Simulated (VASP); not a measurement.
A run of VASP 6.6.1 is set up as follows.

The input POSCAR:

```
Pt
1.0
    0.0000000000      1.9996620368      1.9996620368
    1.9701103811      0.0295516557      1.9701103811
    1.9701103811      1.9701103811      0.0295516557
Pt
1
Direct
    0.0000000000      0.0000000000      0.0000000000
```

The input INCAR.step1:

```
SYSTEM = Pt
PREC = Accurate ; ENCUT = 550
ISMEAR = 0 ; SIGMA = 0.15
LREAL = .False. ; LASPH = .True.
NELM = 120 ; NBANDS = 11
GGA = PE ; ALGO = Normal
EDIFF = 1E-5 ; LWAVE = .True.
LCHARG = .False. ; GGA_COMPAT = .False.
```

The input INCAR.step2:

```
SYSTEM = Pt
PREC = Accurate ; ENCUT = 550
EDIFF = 1E-6 ; ISMEAR = 0
SIGMA = 0.15 ; LREAL = .False.
LASPH = .True. ; NELM = 120
ALGO = Normal ; ISIF = 2
LWAVE = .False. ; LCHARG = .True.
METAGGA = R2SCAN ; LMIXTAU = .True.
LELF = .True. ; LVHAR = .True.
NBANDS = 11 ; ISTART = 1
GGA_COMPAT = .False.
```

File KPOINTS:

```
regular mesh
0
Gamma
  26 26 26
  0 0 0
```

Potentials or basis: VASP PAW PBE potentials, release 64 (Pt).

Launch:

```bash
$ cat potpaw_PBE.64/Pt/POTCAR > POTCAR
$ cp INCAR.step1 INCAR
$ mpirun -np 1 vasp_std > vasp.out
$ cp INCAR.step2 INCAR
$ mpirun -np 1 vasp_std > vasp.out
```

(1) Predict the band gap on the k mesh.

(2) Estimate the pressure.

Results:

(1) zero (bands 5 and 6 overlap by 2.39 eV).

(2) 1.0 GPa.

Caveat: the cell differs from its parent crystal (strain +0.0300 x Voigt [0, 0, 0, 1, 0, 0]); the PAW data sets were made with another functional, which shifts forces and pressure a little; spin-orbit coupling is left out, which moves the levels of the heavy elements.

Time and hardware: the r2SCAN single point behind this took 35 min of wall time on one MPI rank of AMD EPYC 7R43 (Zen 3). The host was shared with other jobs, which can slow a run.
